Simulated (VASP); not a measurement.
**GaN: single point with LDA**

The system is GaN.

```
Ga N
1.0
     3.15165    0.00000    0.00000
    -1.57582    2.72941    0.00000
     0.00000    0.00000    5.13832
Ga N
2 2
Direct
  0.33333 0.66667 0.00030
  0.66667 0.33333 0.50030
  0.33333 0.66667 0.37670
  0.66667 0.33333 0.87670
```

```json
{"Program": "VASP 6.6.1", "Task": "single point", "Functional": "LDA", "Potentials or basis": "VASP PAW LDA potentials, release 64 (Ga_d, N)", "Cutoff": "600 eV", "k mesh": "12 × 12 × 6", "Occupations": "gaussian, width 0.02 eV", "Spin": "no spin polarisation", "Dipole correction": "no", "Further INCAR settings": "ALGO = Normal; EDIFF = 1e-06; NBANDS = 26"}
```

```
Pressure               : 1.0 GPa
Band gap on the k mesh : 2.15 eV
```

Levels at points of the mesh, in eV from the valence-band top:
| k point | band 16 | band 17 | band 18 | band 19 | band 20 | band 21 |
| --- | --- | --- | --- | --- | --- | --- |
| (0.00, 0.00, 0.00) | -0.05 | 0.00 | 0.00 | 2.15 | 4.38 | 9.22 |
| (0.50, 0.00, 0.00) | -2.88 | -2.34 | -1.05 | 5.00 | 5.66 | 5.99 |
| (0.00, 0.00, 0.50) | -0.56 | -0.56 | -0.56 | 4.41 | 4.41 | 8.47 |
| (0.50, 0.00, 0.50) | -2.04 | -1.99 | -1.99 | 4.39 | 4.39 | 7.81 |

Wall time 2.2 min on 1 thread of Intel Xeon 8481C, on a shared host, peak memory 0.21 GiB.
